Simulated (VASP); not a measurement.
Runs of VASP 6.6.1 on Mg4Se3O. The structure is that of space group I-42m (No. 121), or close to it. The cells are those of the table. 

| cell | gap on the mesh (eV) | pressure (GPa) | largest force (eV/Å) |
| --- | --- | --- | --- |
| a = 6.686 Å, angles 130.7, 130.7, 72.3°, 8 atoms | 2.34 | (c) | 0.02 |
| a = 6.754 Å, angles 130.7, 130.7, 72.3°, 8 atoms | (b) | (a) | 0.01 |
| a = 6.821 Å, angles 130.7, 130.7, 72.3°, 8 atoms | 2.16 | -2.0 | 0.01 |
| a = 6.887 Å, angles 130.7, 130.7, 72.3°, 8 atoms | 2.07 | -3.5 | 0.02 |

Alike in all rows: task single point; level r2SCAN; potentials or basis VASP PAW PBE potentials, release 64 (O, Mg, Se); no spin polarisation; k mesh 6 × 6 × 6; cutoff (eV) 520; smearing gaussian 0.01 eV.

Task: Estimate the missing entries.

Result: (a) -0.3; (b) 2.25; (c) 1.8.

Caveats: the PAW data sets were made with another functional, which shifts forces and pressure a little; the cell stands under tension (at least some runs).

A k mesh can miss the band edges, and the runs leave out spin-orbit coupling on Se.

Timing: 4 timed runs behind this (r2SCAN single point; inputs of 8 atoms) took 6.3 to 13 min of wall time each, on one MPI rank of Intel Xeon 6975P-C (Granite Rapids). Launch command: `mpirun -np 1 vasp_std > vasp.out`. The hosts were shared with other jobs.
